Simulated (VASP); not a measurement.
Set up this calculation in VASP 6.6.1, as the native input.

| Quantity | Value |
| --- | --- |
| Task | single point |
| Functional | PBE |
| Potentials or basis | VASP PAW PBE potentials, release 64 (Ga_d, O) |
| Cutoff | 520 eV |
| k mesh | 10 × 10 × 6 |
| Occupations | gaussian, width 0.05 eV |
| Spin | no spin polarisation |
| Dipole correction | no |
| Further INCAR settings | ALGO = Normal; EDIFF = 1e-07; NBANDS = 55 |

The structure of Ga2O3 lies in POSCAR:

```
Ga2O3
1.0
    6.4765277822     -1.6034267860      0.0114924401
    6.4765277822      1.6034267860      0.0114924401
   -1.4588324020      0.0000000000      5.7076941923
Ga O
4 6
Direct
    0.0899134338      0.0899134338      0.7947233208
    0.9100865662      0.9100865662      0.2052766792
    0.6585007301      0.6585007301      0.3141978956
    0.3414992699      0.3414992699      0.6858021044
    0.1634883775      0.1634883775      0.1092060622
    0.8365116225      0.8365116225      0.8907939378
    0.1737013130      0.1737013130      0.5643594347
    0.8262986870      0.8262986870      0.4356405653
    0.4960195697      0.4960195697      0.2566813608
    0.5039804303      0.5039804303      0.7433186392
```

This cell differs from its parent crystal: strain +0.0400 x Voigt [1, 1, 0, 0, 0, 0].

The input as run:

INCAR

```
PREC = Accurate
ENCUT = 520
EDIFF = 1E-7
ISMEAR = 0
SIGMA = 0.05
LREAL = F
LASPH = T
NELM = 60
ALGO = Normal
ISIF = 2
LWAVE = F
LCHARG = F
GGA = PE
NBANDS = 55
KPAR = 4
```

KPOINTS

```
regular mesh
0
Gamma
  10 10 6
```

Potentials or basis: VASP PAW PBE potentials, release 64 (Ga_d, O).

Command:

```bash
$ cat potpaw_PBE.64/Ga_d/POTCAR potpaw_PBE.64/O/POTCAR > POTCAR
$ mpirun -np 4 vasp_std > vasp.out
```

Results of the run:

| Quantity | Value |
| --- | --- |
| Pressure | -11.2 GPa |
| Largest force | 0.710 eV/Å |
| Band gap on the k mesh | 1.12 eV (least direct gap 1.13 eV) |

Caveat: the cell differs from its parent crystal (strain +0.0400 x Voigt [1, 1, 0, 0, 0, 0]); the stress differs along the axes, from -16 to -4 GPa.

Run time: 12 min on 4 MPI ranks on Oxide Virtual Turin-like Processor, with other jobs on the host, peak memory 0.88 GiB a rank.
